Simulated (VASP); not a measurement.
Ge, 1 atom in the cell. The structure is tetragonal, space group I4/mmm (No. 139). Conventional cell: a = 3.217 Å, b = 3.217 Å, c = 3.746 Å, α = 90.00°, β = 90.00°, γ = 90.00°. Ge (site symmetry 4/mmm) has 14 Ge at 2.95 to 3.75 Å within 3.9 Å. 

```yaml
Program: VASP 6.6.1
Task: single point
Functional: PBE
Potentials_or_basis: VASP PAW PBE potentials, release 64 (Ge_d)
Cutoff: 500 eV
k_mesh: 12 × 12 × 12
Occupations: gaussian, width 0.023 eV
Spin: no spin polarisation
Dipole_correction: no
Further_INCAR_settings: ALGO = Normal; EDIFF = 1e-06; NBANDS = 13
```

Potentials or basis: VASP PAW PBE potentials, release 64 (Ge_d).

The run is started by

```console
$ cat potpaw_PBE.64/Ge_d/POTCAR > POTCAR
$ mpirun -np 1 vasp_std > vasp.out
```

Hardware: 1 thread of Intel Xeon 8481C, on a shared host.

**Question.** Estimate the wall time of this run.

**Answer.** Wall time 18 s on 1 thread of Intel Xeon 8481C, on a shared host, peak memory 0.16 GiB. Counts: scf iterations 10, k points 163.
